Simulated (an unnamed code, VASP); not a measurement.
# Two plane-wave programs on TiAl

```
CELL_PARAMETERS angstrom
-3.15647 0.00000 0.00000
0.00000 3.15647 3.15647
0.00000 3.15647 -3.15647
ATOMIC_POSITIONS crystal
Ti 0.00000 0.99554 0.00446
Ti 0.00000 0.49554 0.50446
Al 0.50000 0.50792 0.99208
Al 0.50000 0.00792 0.49208
```

Change from the starting cell: mode 8 (322.6 1/cm) frozen in, largest displacement +0.050 Å.

Alike in both runs: task single point; functional PBEsol; k mesh 20 × 14 × 14; occupations gaussian, width 0.15 eV; no spin polarisation.

|  | VASP | unnamed code |
| --- | --- | --- |
| version | VASP 6.6.1 | unnamed code |
| potentials or method | VASP PAW PBE potentials, release 64 (Ti_sv, Al) | scalar-relativistic, plane waves, PAW |
| plane-wave cutoff (eV) | 520 | 420 |
| valence electrons in the cell | 30 | 30 |

|  | VASP | unnamed code | unnamed code less VASP |
| --- | --- | --- | --- |
| gap on the k mesh at the Fermi level (eV) | none | none | - |
| pressure (GPa) | 0.3 | 0.3 | -0.06 |
| traceless stress, the component that is largest in VASP (GPa) | -0.20 | -0.20 | +0.001 |
| rms of the force components (eV/Å) | 0.299 | 0.298 | -0.0006 |

VASP's potentials were made for PBE, not for PBEsol. Atom by atom the forces differ by 0.001 eV/Å (rms over components). A gap of «none» marks a metal or a gap that the smearing closes.

Run times:

|  | VASP | unnamed code |
| --- | --- | --- |
| wall time | not given | 9.7 s |
| run on | 1 core | 2 threads |
| processor | virtual AMD Turin | AMD EPYC 9R45 (Zen 5) |
| launch command | `mpirun -np 1 vasp_std > vasp.out` | `dft run input.yaml --threads 2 --pin off --max-ram 5120MiB --backend cpu --events-out ev --progress --plain --runs-dir out` |

Each run was timed once on a shared host, so it is rough. A run may also have computed things that aren't shown. The unnamed code was a development build. These times show the scale of the cost.
